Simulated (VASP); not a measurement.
Here is a VASP 6.6.1 calculation.

INCAR

```
ALGO     = Normal         # electronic algorithm
EDIFF    = 1E-6           # SCF threshold, eV
ENCUT    = 520            # plane-wave cutoff, eV
GGA      = PE             # functional
GGA_COMPAT= False        
ISIF     = 2              # what is computed and relaxed
ISMEAR   = -1             # smearing method
LASPH    = True           # aspherical terms in the spheres
LCHARG   = True           # write CHGCAR
LELF     = True           # ELF
LREAL    = False          # projectors in reciprocal space
LVHAR    = True         
LWAVE    = False          # write WAVECAR
NBANDS   = 65             # bands
NELM     = 120            # most SCF steps
PREC     = Accurate       # precision mode
SIGMA    = 0.05           # smearing width, eV
```

KPOINTS

```
k-points
0
Gamma
  3 3 2
```

File POSCAR:

```
Rb4Mo2O7
1.0
   -0.0074700000      6.1680270000      0.0908150000
    6.2820130000     -3.0916720000     -0.1092460000
    3.3937640000     -0.1067310000     -7.0395290000
Mo Rb O
2 4 7
Direct
    0.1905531797      0.3549776835      0.7580889567
    0.8238754592      0.6513629225      0.2329929255
    0.5276427484      0.0311884797      0.7747530637
    0.4995101644      0.9833704831      0.2467623507
    0.8382996239      0.7011989260      0.7177167681
    0.1474757547      0.3074026946      0.2601880745
    0.3499121405      0.6768670088      0.6188993976
    0.6769678106      0.3434756730      0.3697202595
    0.0846041025      0.1659054296      0.6344100318
    0.9177576288      0.8462105814      0.3311434668
    0.3783222351      0.2705292716      0.9336461421
    0.0950146643      0.7060079331      0.0789747743
    0.8932147173      0.2702080772      0.9179877152
```

Potentials or basis: VASP PAW PBE potentials, release 64 (Mo_sv, Rb_sv, O).

Launch:

```bash
$ cat potpaw_PBE.64/Mo_sv/POTCAR potpaw_PBE.64/Rb_sv/POTCAR potpaw_PBE.64/O/POTCAR > POTCAR
$ mpirun -np 1 vasp_std > vasp.out
```

(1) Predict the largest force.

(2) What does it give for the band gap on the k mesh?

Answers

(1) 6.293 eV/Å.

(2) 0.59 eV.

Caveat: the k points lie up to 0.44 Å⁻¹ apart.

Cost: the PBE single point behind this (13 atoms in its input) took 6.1 min of wall time on one MPI rank of Intel Xeon 8259CL. The host was shared with other jobs.
